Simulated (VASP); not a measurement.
Write the native input for VASP 6.6.1 that does the following.

```
Task                   : single point
Functional             : PBE
Potentials or basis    : VASP PAW PBE potentials, release 64 (Os)
Cutoff                 : 600 eV
k mesh                 : 20 × 20 × 20
Occupations            : gaussian, width 0.05 eV
Spin                   : no spin polarisation
Dipole correction      : no
Further INCAR settings : ALGO = Normal; EDIFF = 1e-06; NBANDS = 10
```

The structure of Os lies in POSCAR:

```
Os
1.0
   -1.5458990755      1.5458990755      1.5458990755
    1.5458990755     -1.5458990755      1.5458990755
    1.5458990755      1.5458990755     -1.5458990755
Os
1
Direct
    0.0000000000      0.0000000000      0.0000000000
```

This isn't the form of Os at room conditions, which is hcp.

One way to write it, as run:

INCAR

```
SYSTEM = Os
ALGO     = Normal         ! electronic algorithm
EDIFF    = 1E-6           ! SCF threshold, eV
ENCUT    = 600            ! plane-wave cutoff, eV
GGA      = PE             ! functional
GGA_COMPAT= .False.      
ISIF     = 2              ! what is computed and relaxed
ISMEAR   = 0              ! smearing method
LASPH    = .True.         ! aspherical terms in the spheres
LCHARG   = .True.         ! write CHGCAR
LELF     = .True.         ! ELF
LREAL    = .False.        ! projectors in reciprocal space
LVHAR    = .True.       
LWAVE    = .False.        ! write WAVECAR
NBANDS   = 10             ! bands
NELM     = 120            ! most SCF steps
PREC     = Accurate       ! precision mode
SIGMA    = 0.05           ! smearing width, eV
```

KPOINTS

```
k-points
0
Gamma
  20 20 20
  0 0 0
```

Potentials or basis: VASP PAW PBE potentials, release 64 (Os).

Launch:

```console
$ cat potpaw_PBE.64/Os/POTCAR > POTCAR
$ mpirun -np 1 vasp_std > vasp.out
```

It gave:

The pressure is 0.0 GPa. The band gap on the k mesh is zero (bands 4 and 5 overlap by 4.41 eV).

Caveat: spin-orbit coupling is left out, which moves the levels of the heavy elements.

It took 27 s on 1 thread of Intel(R) Xeon(R) Processor (Emerald Rapids), on a shared host, peak memory 0.18 GiB.
